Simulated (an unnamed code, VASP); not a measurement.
Re in VASP and in the unnamed code

```
Re
1.0
     2.76080    0.00000    0.00000
    -1.38040    2.39092    0.00000
     0.00000    0.00000    4.45820
Re
2
Direct
  0.66667 0.33333 0.75000
  0.33333 0.66667 0.25000
```

Alike in both runs: functional LDA; k mesh 8 × 8 × 5; occupations fermi-dirac, width 0.05 eV; non-collinear spin, spin-orbit coupling.

|  | VASP | unnamed code |
| --- | --- | --- |
| version | VASP 6.6.1 | unnamed code |
| potentials or method | VASP PAW LDA potentials, release 64 (Re) | unnamed-code PAW |
| plane-wave cutoff (eV) | 520 | 420 |
| valence electrons in the cell | 14 | 30 |
| task | single point | band structure |

```tsv
	VASP	unnamed code	unnamed code less VASP
pressure (GPa)	-8.2	-9.4	-1.16
traceless stress, the component that is largest in VASP (GPa)	-0.29	-0.23	+0.062
```

LDA's correlation is that of Perdew and Zunger in VASP and of Perdew and Wang (1992) in the unnamed code. VASP's potentials hold 14 valence electrons a cell and the unnamed code's 30, so a difference there can come from the potentials and not from the codes.

Run times:

- unnamed code: 13 s of wall time on 2 threads of an Intel Xeon at 2.5 GHz (Skylake/Cascade Lake), started by `dft run input.yaml --threads 2 --pin off --max-ram 5632MiB --backend cpu --events-out ev --progress --plain --runs-dir out`.

Each time is that of a single run on a shared host, so it is rough. A run may also have computed things that aren't shown. The unnamed code was a development build. These times show the scale of the cost.
